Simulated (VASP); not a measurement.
A run of VASP 6.6.1 is set up as follows.

The input INCAR:

```
SYSTEM = Ir
ALGO = Normal ; EDIFF = 1E-6
ENCUT = 500 ; GGA = PS
GGA_COMPAT = .False. ; ISIF = 2
ISMEAR = 0 ; LASPH = .True.
LCHARG = .False. ; LREAL = .False.
LWAVE = .False. ; NBANDS = 10
NELM = 120 ; PREC = Accurate
SIGMA = 0.1
```

Contents of KPOINTS:

```
k-points
0
Gamma
  18 18 18
  0 0 0
```

Contents of POSCAR:

```
Ir
1.0
    0.0000000000      1.9150345150      1.9150345150
    1.9150345150      0.0000000000      1.9150345150
    1.9150345150      1.9150345150      0.0000000000
Ir
1
Direct
    0.0000000000      0.0000000000      0.0000000000
```

Potentials or basis: VASP PAW PBE potentials, release 64 (Ir).

Run with:

```sh
$ cat potpaw_PBE.64/Ir/POTCAR > POTCAR
$ mpirun -np 1 vasp_std > vasp.out
```

Question: What does it give for the pressure?

Answer: 1.0 GPa.

Question: Predict the band gap on the k mesh.

Answer: Zero (an odd number of electrons rules out a gap without spin polarisation).

Caveat: the PAW data sets were made with another functional, which shifts forces and pressure a little; spin-orbit coupling is left out, which moves the levels of the heavy elements.

Time and hardware: the PBEsol single point behind this took 31 s on one MPI rank of Intel Xeon (Emerald Rapids). The host was shared with other jobs.
